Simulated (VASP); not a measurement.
Ru2C, 3 atoms in the cell. Symmetry: P4/mmm, No. 123, tetragonal system. Conventional cell: a = 3.660 Å, b = 3.660 Å, c = 2.625 Å, α = 90.00°, β = 90.00°, γ = 90.00°. Within 3.0 Å of Ru (site symmetry mmm) lie 4 C at 2.25 Å and 6 Ru at 2.59 to 2.62 Å. Within 3.0 Å of C (site symmetry 4/mmm) lie 8 Ru at 2.25 Å and 2 C at 2.62 Å. The cell was generated, and may not be a known phase.

* Program: VASP 6.6.1
* Task: single point
* Functional: PBE
* Potentials or basis: VASP PAW PBE potentials, release 64 (Ru_pv, C)
* Cutoff: 600 eV
* k mesh: 5 × 5 × 8
* Occupations: gaussian, width 0.2 eV
* Spin: no spin polarisation
* Dipole correction: no
* Further INCAR settings: ALGO = Normal; EDIFF = 1e-06; NBANDS = 23

Potentials or basis: VASP PAW PBE potentials, release 64 (Ru_pv, C).

Run with:

```bash
$ cat potpaw_PBE.64/Ru_pv/POTCAR potpaw_PBE.64/C/POTCAR > POTCAR
$ mpirun -np 1 vasp_std > vasp.out
```

Hardware: 1 thread of Intel Xeon 8259CL, with other jobs on the host.

**Question.** Estimate the wall time of this run.

**Answer.** It took 42 s on 1 thread of Intel Xeon 8259CL, on a shared host, peak memory 0.17 GiB. Counts: scf iterations 12, k points 30.
